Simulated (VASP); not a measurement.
# HgTe (P3_121) in VASP: notebook, part 2 of 2

VASP 6.6.1. Earlier steps stand in the parts before.

## Step 4: Single point, r2SCAN (volume scaled by 0.97, then relaxed in part)

Contents of POSCAR:

```
HgTe
1.0
    4.6171912602      0.0000000000      0.0000000000
   -2.3085956301      3.9986049255      0.0000000000
    0.0000000000      0.0000000000     10.3284703396
Hg Te
3 3
Direct
    0.3229443218      0.3229443218      0.0000000000
    0.0000000000      0.6770556782      0.6666666667
    0.6770556782      0.0000000000      0.3333333333
    0.4794851905      0.4794851905      0.5000000000
    0.0000000000      0.5205148095      0.1666666667
    0.5205148095      0.0000000000      0.8333333333
```

Contents of INCAR.step1:

```
  PREC = Accurate
  ENCUT = 520
  ISMEAR = 0
  SIGMA = 0.02
  LREAL = False
  LASPH = True
  NELM = 60
  NBANDS = 36
  GGA = PE
  ALGO = Normal
  EDIFF = 1E-4
  LWAVE = True
  LCHARG = False
```

Contents of INCAR.step2:

```
  PREC = Accurate
  ENCUT = 520
  EDIFF = 1E-6
  ISMEAR = 0
  SIGMA = 0.02
  LREAL = False
  LASPH = True
  NELM = 60
  ALGO = Normal
  ISIF = 2
  LWAVE = False
  LCHARG = False
  METAGGA = R2SCAN
  LMIXTAU = True
  NBANDS = 36
  ISTART = 1
```

Contents of KPOINTS:

```
Automatic mesh
0
Gamma
  6 6 4
```

Potentials or basis: VASP PAW PBE potentials, release 64 (Hg, Te).

On the command line:

```bash
$ cat potpaw_PBE.64/Hg/POTCAR potpaw_PBE.64/Te/POTCAR > POTCAR
$ cp INCAR.step1 INCAR
$ mpirun -np 1 vasp_std > vasp.out
$ cp INCAR.step2 INCAR
$ mpirun -np 1 vasp_std > vasp.out
```

OUTCAR:

```text
PREC = Accurate
   ENCUT = 520
   EDIFF = 1E-6
   ISMEAR = 0
   LREAL = False
   LASPH = True
   NELM = 60
   ISIF = 2
   METAGGA = R2SCAN
   ISTART = 1

 ion  position               nearest neighbor table
   1  0.323  0.323  0.000-   5 2.72   6 2.72   5 3.27   6 3.27   6 3.66   5 3.66
   2  0.000  0.677  0.667-   6 2.72   4 2.72   6 3.27   4 3.27   6 3.66   4 3.66
   3  0.677  0.000  0.333-   5 2.72   4 2.72   5 3.27   4 3.27   5 3.66   4 3.66
   4  0.479  0.479  0.500-   2 2.72   3 2.72   2 3.27   3 3.27   3 3.66   2 3.66
   5  0.000  0.521  0.167-   3 2.72   1 2.72   3 3.27   1 3.27   3 3.66   1 3.66
   6  0.521  0.000  0.833-   2 2.72   1 2.72   2 3.27   1 3.27   2 3.66   1 3.66

  LATTYP: Found a hexagonal cell.
 ALAT       =     4.6171912602
 C/A-ratio  =     2.2369596054

  Lattice vectors:

 A1 = (   4.6171912602,   0.0000000000,   0.0000000000)
 A2 = (  -2.3085956301,   3.9986049255,   0.0000000000)
 A3 = (   0.0000000000,   0.0000000000,  10.3284703396)

Analysis of symmetry for initial positions (statically):
=====================================================================
 Subroutine PRICEL returns:
 Original cell was already a primitive cell.

 Routine SETGRP: Setting up the symmetry group for a
 hexagonal supercell.

 Subroutine GETGRP returns: Found  6 space group operations
 (whereof  2 operations were pure point group operations)
 out of a pool of 24 trial point group operations.

The static configuration has the point symmetry C_2 .
 The point group associated with its full space group is D_3 .

Analysis of symmetry for dynamics (positions and initial velocities):
=====================================================================
 Subroutine PRICEL returns:
 Original cell was already a primitive cell.

 Routine SETGRP: Setting up the symmetry group for a
 hexagonal supercell.

[... 131 lines left out ...]
     AMIX     =   0.40;   BMIX     =  1.00
     AMIX_MAG =   1.60;   BMIX_MAG =  1.00
  volume/ion in A,a.u.               =      31.78       214.47
  Fermi-wavevector in a.u.,A,eV,Ry     =   1.075058  2.031565 15.724934  1.155750
  Thomas-Fermi vector in A             =   2.210904
   LORBIT       =      0    0 simple, 1 ext, 2 COOP (PROOUT), +10 PAW based schemes
   METAGGA = R2SCAN    functional components
   LHFCALC =     F    Hartree Fock is set to
   AEXX    =    0.0000 exact exchange contribution
   IVDW    =     0    specifies the selected vdW correction
   LEPSILON=     F    determine dielectric tensor
   LRPA    =     F    only Hartree local field effects (RPA)
 non-spin polarized calculation
 Gauss-broadening in eV      SIGMA  =   0.02
  energy-cutoff  :      520.00
  volume of cell :      190.69
 maximum number of plane-waves:      5160
 NGX is ok and might be reduce to    36
   NGX = 17   NGY = 17   NGZ = 39

 number of electron      54.0000000 magnetization

 Free energy of the ion-electron system (eV)
  ---------------------------------------------------
  ext. energy  EPLUGINS =         0.00000000
  ---------------------------------------------------
  free energy    TOTEN  =      -225.26027440 eV

  energy without entropy =     -225.26027440  energy(sigma->0) =     -225.26027440

 E-fermi :   3.3822     XC(G=0):  -9.7369

 val. band max:        3.2669301247   @ k =   0.0000   0.0000   0.5000
 cond. band min:       4.0708397015   @ k =   0.0000   0.0000   0.0000
 fundamental gap:      0.8039095768
 Fermi energy:         3.3822380933

 k-point     1 :       0.0000    0.0000    0.0000
  band No.  band energies     occupation
      1      -9.1174      2.00000
      2      -8.1918      2.00000
      3      -8.1918      2.00000
      4      -4.3435      2.00000
      5      -4.3435      2.00000
      6      -4.0681      2.00000
[... 925 lines left out ...]
     35       9.7171      0.00000
     36       9.7171      0.00000

------------------------ aborting loop because EDIFF is reached ----------------------------------------

  FORCE on cell =-STRESS in cart. coord.  units (eV):
  Direction    XX          YY          ZZ          XY          YZ          ZX
  --------------------------------------------------------------------------------------
  -------------------------------------------------------------------------------------
  Total        0.7456215      0.7456215      0.7971928      0.0000000      0.0000000     -0.0000000
  in kB        6.2647916      6.2647916      6.6980997      0.0000000      0.0000000     -0.0000000
  external PRESSURE =       6.4092276 kB  Pullay stress =       0.0000000 kB

 VOLUME and BASIS-vectors are now :
 -----------------------------------------------------------------------------
  energy-cutoff  :      520.00
  volume of cell :      190.69
      direct lattice vectors                 reciprocal lattice vectors
     4.617191260  0.000000000  0.000000000     0.216581888  0.125043611  0.000000000
    -2.308595630  3.998604926  0.000000000     0.000000000  0.250087223  0.000000000
     0.000000000  0.000000000 10.328470340     0.000000000  0.000000000  0.096819758

 POSITION                                       TOTAL-FORCE (eV/Angst)
 -----------------------------------------------------------------------------------
      0.74555      1.29133      0.00000         0.004793      0.008302      0.000000
     -1.56305      2.70728      6.88565         0.004793     -0.008302      0.000000
      3.12610      0.00000      3.44282        -0.009587     -0.000000      0.000000
      1.10694      1.91727      5.16424        -0.016848     -0.029181      0.000000
     -1.20166      2.08133      1.72141        -0.016848      0.029181      0.000000
      2.40332      0.00000      8.60706         0.033695     -0.000000     -0.000000
 -----------------------------------------------------------------------------------
    total drift:                                0.000003      0.000005      0.000000

  FREE ENERGIE OF THE ION-ELECTRON SYSTEM (eV)
  ---------------------------------------------------
  free  energy   TOTEN  =      -225.2602744048 eV

  energy  without entropy=     -225.2602744048  energy(sigma->0) =     -225.26027440
```

OUTCAR.step1:

```text
PREC = Accurate
   ENCUT = 520
   ISMEAR = 0
   LREAL = False
   LASPH = True
[... 1172 lines left out ...]
      3.12610      0.00000      3.44282        -0.042673     -0.000000     -0.000000
      1.10694      1.91727      5.16424        -0.106418     -0.184321      0.000000
     -1.20166      2.08133      1.72141        -0.106418      0.184321     -0.000000
      2.40332      0.00000      8.60706         0.212835      0.000000      0.000000
 -----------------------------------------------------------------------------------
    total drift:                                0.000003      0.000005      0.000000

  FREE ENERGIE OF THE ION-ELECTRON SYSTEM (eV)
  ---------------------------------------------------
  free  energy   TOTEN  =       -10.5455515315 eV

  energy  without entropy=      -10.5455515315  energy(sigma->0) =      -10.54555153
```

OSZICAR.step1:

```text
N       E                     dE             d eps       ncg     rms          rms(c)
DAV:   1     0.354508999243E+03    0.35451E+03   -0.23657E+04  1728   0.131E+03
DAV:   2     0.935081795264E+01   -0.34516E+03   -0.33301E+03  1844   0.301E+02
DAV:   3    -0.109527167341E+02   -0.20304E+02   -0.20136E+02  2080   0.711E+01
DAV:   4    -0.112590967905E+02   -0.30638E+00   -0.30576E+00  2048   0.755E+00
DAV:   5    -0.112632000841E+02   -0.41033E-02   -0.41032E-02  1936   0.937E-01    0.121E+01
DAV:   6    -0.105663548064E+02    0.69685E+00   -0.17783E+00  1864   0.110E+01    0.967E+00
DAV:   7    -0.105510182793E+02    0.15337E-01   -0.54628E-01  1872   0.315E+00    0.308E+00
DAV:   8    -0.105455649211E+02    0.54534E-02   -0.61056E-02  1824   0.191E+00    0.101E+00
DAV:   9    -0.105457409244E+02   -0.17600E-03   -0.72167E-03  1888   0.656E-01    0.227E-01
DAV:  10    -0.105455228393E+02    0.21809E-03   -0.83245E-04  1844   0.245E-01    0.781E-02
DAV:  11    -0.105455515315E+02   -0.28692E-04   -0.42338E-04  1752   0.133E-01
   1 F= -.10545552E+02 E0= -.10545552E+02  d E =-.104087E-23
```

Wall time 3.7 min (1 thread of Intel Xeon 6975P-C (Granite Rapids), shared host); peak memory 0.42 GiB.

What came out:

* Free energy: -225.2603 eV
* Pressure: 0.6 GPa
* Largest force: 0.034 eV/Å
* Band gap on the k mesh: 0.80 eV, indirect (least direct gap 1.00 eV)

Forces in eV/Å, atoms in the order of the input:
```
Hg   0.005  0.008  0.000
Hg   0.005 -0.008  0.000
Hg  -0.010  0.000  0.000
Te  -0.017 -0.029  0.000
Te  -0.017  0.029  0.000
Te   0.034  0.000  0.000
```

Caveat: the PAW data sets were made with another functional, which shifts forces and pressure a little; spin-orbit coupling is left out, which moves the levels of the heavy elements.

## Step 5: Summary

| cell | gap on the mesh (eV) | pressure (GPa) | largest force (eV/Å) |
| --- | --- | --- | --- |
| a = 4.815, b = 4.815, c = 10.250 Å, angles 90.0, 90.0, 120.0°, 6 atoms | 1.19 | -0.2 | 0.04 |
| a = 4.555, b = 4.555, c = 10.284 Å, angles 90.0, 90.0, 120.0°, 6 atoms | 0.70 | 1.4 | 0.03 |
| a = 4.617, b = 4.617, c = 10.328 Å, angles 90.0, 90.0, 120.0°, 6 atoms | 0.80 | 0.6 | 0.03 |

Alike in all rows: task single point; level r2SCAN; potentials or basis VASP PAW PBE potentials, release 64 (Hg, Te); no spin polarisation; k mesh 6 × 6 × 4; cutoff (eV) 520; smearing gaussian 0.02 eV.

Caveats: the PAW data sets were made with another functional, which shifts forces and pressure a little; spin-orbit coupling is left out, which moves the levels of the heavy elements.

Absolute energies hang on the potentials; compare differences alone.
